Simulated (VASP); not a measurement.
Hg2H3F: single point with PBE

Hg2H3F:

```
CELL_PARAMETERS angstrom
4.05142 0.00000 0.00000
0.00000 4.05142 0.00000
0.00000 0.00000 7.44233
ATOMIC_POSITIONS crystal
Hg 0.00000 0.00000 0.00680
Hg 0.50000 0.50000 0.24512
H 0.50000 0.50000 0.65763
H 0.50000 0.50000 0.75875
H 0.00000 0.00000 0.66637
F 0.00000 0.00000 0.53934
```

```
Program                : VASP 6.6.1
Task                   : single point
Functional             : PBE
Potentials or basis    : VASP PAW PBE potentials, release 64 (Hg_sv_GW, H, F)
Cutoff                 : 700 eV
k mesh                 : 6 × 6 × 4
Occupations            : gaussian, width 0.02 eV
Spin                   : no spin polarisation
Dipole correction      : no
Further INCAR settings : ALGO = Normal; EDIFF = 1e-06; NBANDS = 34
```

The pressure is 0.3 GPa, the largest force is 0.271 eV/Å and the band gap on the k mesh is 2.45 eV (least direct gap 2.51 eV).

Forces on the atoms (eV/Å):
```
Hg   0.000  0.000 -0.003
Hg   0.000  0.000  0.000
H    0.000  0.000  0.015
H    0.000  0.000 -0.015
H    0.000  0.000  0.271
F    0.000  0.000 -0.269
```

Stress tensor (GPa, compression positive):
```
0.17 0.00 0.00
0.00 0.17 0.00
0.00 0.00 0.44
```

Levels at points of the mesh, in eV from the valence-band top:
```
           k point  band 22  band 23  band 24  band 25  band 26  band 27  band 28  band 29
(0.00, 0.00, 0.00)    -3.63    -3.57    -3.57    -0.21     4.20     6.26     6.26     6.49
(0.50, 0.00, 0.00)    -3.55    -3.53    -1.80    -1.34     3.03     3.13     5.79     8.12
(0.50, 0.50, 0.00)    -3.71    -3.71    -0.43     0.00     2.51     2.51     5.30     5.35
(0.00, 0.00, 0.50)    -3.86    -3.56    -3.56    -0.10     4.46     6.28     6.28     6.35
(0.50, 0.00, 0.50)    -3.56    -3.55    -1.68    -1.47     2.45     3.70     6.91     7.41
(0.50, 0.50, 0.50)    -3.68    -3.68    -0.39    -0.06     2.51     2.51     4.79     6.17
```

It took 3.5 min on 1 thread of AMD EPYC 7R13 Processor (Zen 3), on a shared host, peak memory 0.36 GiB.

Caveat: spin-orbit coupling is left out, which moves the levels of the heavy elements. A k mesh can miss the band edges.
